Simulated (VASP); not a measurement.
Crystal: Mn3Sb.

```
Mn Sb
1.0
     4.03477    0.00000    0.00000
     0.00000    4.03477    0.00000
     0.00000    0.00000    4.03477
Mn Sb
3 1
Direct
  0.00000 0.50000 0.50000
  0.50000 0.00000 0.50000
  0.50000 0.50000 0.00000
  0.00000 0.00000 0.00000
```

Base run:

| Item | Value |
| --- | --- |
| Program | VASP 6.6.1 |
| Functional | PBEsol |
| Potentials or basis | VASP PAW PBE potentials, release 64 (Mn_pv, Sb) |
| Cutoff | 520 eV |
| k mesh | 5 × 5 × 5 |
| Occupations | tetrahedron |
| Spin | no spin polarisation |

Its results: band gap on the k mesh zero (bands 22 and 23 overlap by 0.22 eV); pressure -32.2 GPa.

Question: The run is repeated on the same cell with these changes: functional from PBEsol to r2SCAN. What comes out?

Answer: Band gap on the k mesh zero (bands 22 and 23 overlap by 0.21 eV); pressure -31.0 GPa.

Caveats: the cell stands under tension; the PAW data sets were made with another functional, which shifts forces and pressure a little; spin-orbit coupling is left out, which moves the levels of the heavy elements; the run has no spin polarisation; tetrahedron occupations give inexact forces and stress in metals.

Wall-clock times with 4 atoms in the input: PBEsol single point, 13 s; r2SCAN single point, 92 s. They ran on one MPI rank of Intel Xeon 6975P-C (Granite Rapids). Launch command: `mpirun -np 1 vasp_std > vasp.out`. This isn't a like-for-like benchmark. The hosts were shared, so the times are rough.
